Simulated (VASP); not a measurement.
Runs of VASP 6.6.1 on Al3Cu. The structure is that of space group Pm-3m (No. 221), or close to it. The cells are those of the table. 

```tsv
cell	k mesh	cutoff (eV)	gap on the mesh (eV)	pressure (GPa)
a = 3.969 Å, 4 atoms	12 × 12 × 12	520	none	-5.0
a = 3.931 Å, 4 atoms	12 × 12 × 12	520	none	-2.6
a = 3.853 Å, 4 atoms	12 × 12 × 12	520	none	(b)
a = 3.730 Å, 4 atoms	12 × 12 × 12	520	none	(a)
a = 3.813 Å, 4 atoms	12 × 12 × 12	520	none	7.4
a = 4.018 Å, 4 atoms	12 × 12 × 12	520	none	-7.7
a = 3.924 Å, 4 atoms	6 × 6 × 6	600	none	-2.4
```

Alike in all rows: task single point; level PBEsol; potentials or basis VASP PAW PBE potentials, release 64 (Al, Cu); no spin polarisation; smearing gaussian 0.1 eV.

Problem. Estimate the missing entries.

Solution. (a) 17.3; (b) 3.6.

Caveats: the PAW data sets were made with another functional, which shifts forces and pressure a little; the cell stands under pressure (at least some runs); the cell stands under tension (at least some runs).

A gap of «none» marks levels without a gap at the run's occupations.

Run times: 7 timed runs behind this (PBEsol single point; inputs of 4 atoms) took 15 to 92 s of wall time each (median 78 s), on one MPI rank of Intel Xeon 8481C or Intel Xeon Platinum 8375C (Ice Lake). Launch command: `mpirun -np 1 vasp_std > vasp.out`. The hosts were shared with other jobs, which can slow a run.
